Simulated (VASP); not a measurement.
Set up this calculation in VASP 6.6.1, as the native input.

```
Task                   : single point
Functional             : PBE
Potentials or basis    : VASP PAW PBE potentials, release 64 (Be, P, Pd)
Cutoff                 : 600 eV
k mesh                 : 6 × 6 × 6
Occupations            : gaussian, width 0.1 eV
Spin                   : no spin polarisation
Dipole correction      : no
Further INCAR settings : ALGO = Normal; EDIFF = 1e-06; NBANDS = 20
```

The structure of Be4PPd lies in POSCAR:

```
Be4PPd
1.0
    0.0000000000      3.1066826500      3.1066826500
    3.1066826500      0.0000000000      3.1066826500
    3.1066826500      3.1066826500      0.0000000000
Be P Pd
4 1 1
Direct
    0.6249476700      0.1251570000      0.6249476700
    0.6249476700      0.6249476700      0.6249476700
    0.1251570000      0.6249476700      0.6249476700
    0.6249476700      0.6249476700      0.1251570000
    0.2500000000      0.2500000000      0.2500000000
    0.0000000000      0.0000000000      0.0000000000
```

The cell was generated, and may not be a known phase.

These files were run (other wordings do the same):

INCAR

```
SYSTEM = Be4PPd
ALGO = Normal
EDIFF = 1E-6
ENCUT = 600
GGA = PE
GGA_COMPAT = .FALSE.
ISIF = 2
ISMEAR = 0
LASPH = .TRUE.
LCHARG = .TRUE.
LELF = .TRUE.
LREAL = .FALSE.
LVHAR = .TRUE.
LWAVE = .FALSE.
NBANDS = 20
NELM = 120
PREC = Accurate
SIGMA = 0.1
```

KPOINTS

```
k-points
0
G
  6 6 6
  0 0 0
```

Potentials or basis: VASP PAW PBE potentials, release 64 (Be, P, Pd).

The run is started by

```bash
$ cat potpaw_PBE.64/Be/POTCAR potpaw_PBE.64/P/POTCAR potpaw_PBE.64/Pd/POTCAR > POTCAR
$ mpirun -np 1 vasp_std > vasp.out
```

It gave:

| Property | Result |
| --- | --- |
| Pressure | 3.1 GPa |
| Largest force | 0.090 eV/Å |
| Band gap on the k mesh | zero (an odd number of electrons rules out a gap without spin polarisation) |

Caveat: the cell stands under pressure.

It took 24 s on 1 thread of Intel Xeon 8481C, with other jobs on the host, peak memory 0.21 GiB.
